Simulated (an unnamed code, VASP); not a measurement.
## Al3Co2Ru: VASP beside the unnamed code

```xyz
6
Lattice="2.9139 0.0000 0.0000 0.0000 2.9139 0.0000 0.0000 0.0000 8.7060" Properties=species:S:1:pos:R:3 pbc="T T T"
Al    0.0000    0.0000    7.1908
Al    0.0000    0.0000    1.5152
Al    0.0000    0.0000    4.3530
Co    1.4570    1.4570    2.9572
Co    1.4570    1.4570    5.7488
Ru    1.4570    1.4570    0.0000
```

Alike in both runs: task single point; functional LDA; k mesh 12 × 12 × 6; occupations gaussian, width 0.1 eV; no spin polarisation.

```csv
,VASP,unnamed code
version,VASP 6.6.1,unnamed code
potentials or method,"VASP PAW LDA potentials, release 64 (Al, Co, Ru_pv)","scalar-relativistic, plane waves, PAW"
plane-wave cutoff (eV),520,420
valence electrons in the cell,41,59
```

The unnamed code gave:

```
gap on the k mesh at the Fermi level (eV) : none
pressure (GPa)                            : -10.8
rms of the force components (eV/Å)        : 0.011
```

Task: What did VASP give for the same quantities?

Result: gap on the k mesh at the Fermi level (eV): none; pressure (GPa): -10.5; rms of the force components (eV/Å): 0.009.

LDA's correlation is that of Perdew and Zunger in VASP and of Perdew and Wang (1992) in the unnamed code. Atom by atom the forces differ by 0.008 eV/Å (rms over components). A gap of «none» marks a metal or a gap that the smearing closes. VASP's potentials hold 41 valence electrons a cell and the unnamed code's 59, so a difference there can come from the potentials and not from the codes.

How long it took:

- unnamed code: 103 s of wall time on 1 thread of an Intel Xeon at 2.7 GHz, started by `dft run input.yaml --threads 1 --pin off --max-ram 2560MiB --backend cpu --events-out ev --progress --plain --runs-dir out`.

Each time is that of a single run on a shared host, so it is rough. A time includes anything else that the run computed. The unnamed code was a development build. These times show the scale of the cost.
